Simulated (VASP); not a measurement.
Crystal: Ga3B2As.

```xyz
6
Lattice="5.3269 0.0000 0.0000 -2.6634 4.6132 0.0000 0.0000 0.0000 4.0464" Properties=species:S:1:pos:R:3 pbc="T T T"
Ga    1.3317    2.3066    2.0232
Ga    2.6634    0.0000    2.0232
Ga   -1.3317    2.3066    2.0232
B     2.6634    1.5377    0.0000
B     0.0000    3.0755    0.0000
As    0.0000    0.0000    0.0000
```

The cell was generated, and may not be a known phase.

| Item | Value |
| --- | --- |
| Program | VASP 6.6.1 |
| Task | relaxation of cell and atoms |
| Functional | PBE |
| Potentials or basis | VASP PAW PBE potentials, release 64 (Ga_d, B, As) |
| Cutoff | 600 eV |
| k mesh | 6 × 6 × 4 |
| Occupations | gaussian, width 0.1 eV |
| Spin | no spin polarisation |

At the start: pressure -4.9 GPa; volume 16.57 Å³/atom.

Q: How do energy, volume and symmetry change on relaxing?

A: Over 15 steps the energy falls by 351.6 meV/atom and the volume is 15.49 Å³/atom (-6.5 %); space group P6/mmm (No. 191, to 0.1 Å) before and after.

Step by step:
| step | energy change (eV) | largest force (eV/Å) | pressure (GPa) | volume (Å³) |
| --- | --- | --- | --- | --- |
| 1 | 0.0000 | 0.0000 | -4.89 | 99.43 |
| 2 | -0.3763 | 0.0000 | -1.20 | 92.24 |
| 3 | -0.9496 | 0.0000 | 12.23 | 79.27 |
| 4 | -1.0664 | 0.0000 | 13.74 | 78.48 |
| 5 | -1.1429 | 0.0000 | 15.74 | 77.66 |
| 6 | -1.0738 | 0.0000 | 20.86 | 75.93 |
| 7 | -1.1612 | 0.0000 | 17.45 | 77.04 |
| 8 | -1.3635 | 0.0000 | 14.26 | 78.80 |
| 9 | -1.7523 | 0.0000 | 6.55 | 84.22 |
| 10 | -1.9603 | 0.0000 | -3.18 | 95.61 |
| 11 | -2.0383 | 0.0000 | -2.85 | 95.73 |
| 12 | -2.0584 | 0.0000 | -1.79 | 95.88 |
| 13 | -2.0885 | 0.0000 | -2.33 | 95.85 |
| 14 | -2.1045 | 0.0000 | -1.23 | 94.38 |
| 15 | -2.1099 | 0.0000 | -0.06 | 92.96 |

Final structure:
```
Ga B As
1.0
     5.96777    0.00000    0.00000
    -2.98389    5.16824    0.00000
     0.00000    0.00000    3.01387
Ga B As
3 2 1
Direct
  0.50000 0.50000 0.50000
  0.50000 0.00000 0.50000
  0.00000 0.50000 0.50000
  0.66667 0.33333 0.00000
  0.33333 0.66667 0.00000
  0.00000 0.00000 0.00000
```

Caveat: the k points lie up to 0.52 Å⁻¹ apart in the final cell, too coarse for converged energies and pressures of a metal; a cell axis changed by over 15 % at a fixed basis, so the end point is rough.

The PBE cell relaxation behind this (6 atoms in its input) took 15 min of wall time on one MPI rank of Intel Xeon Platinum 8488C (Sapphire Rapids). The command was `mpirun -np 1 vasp_std > vasp.out`. The host was shared with other jobs, which can slow a run.
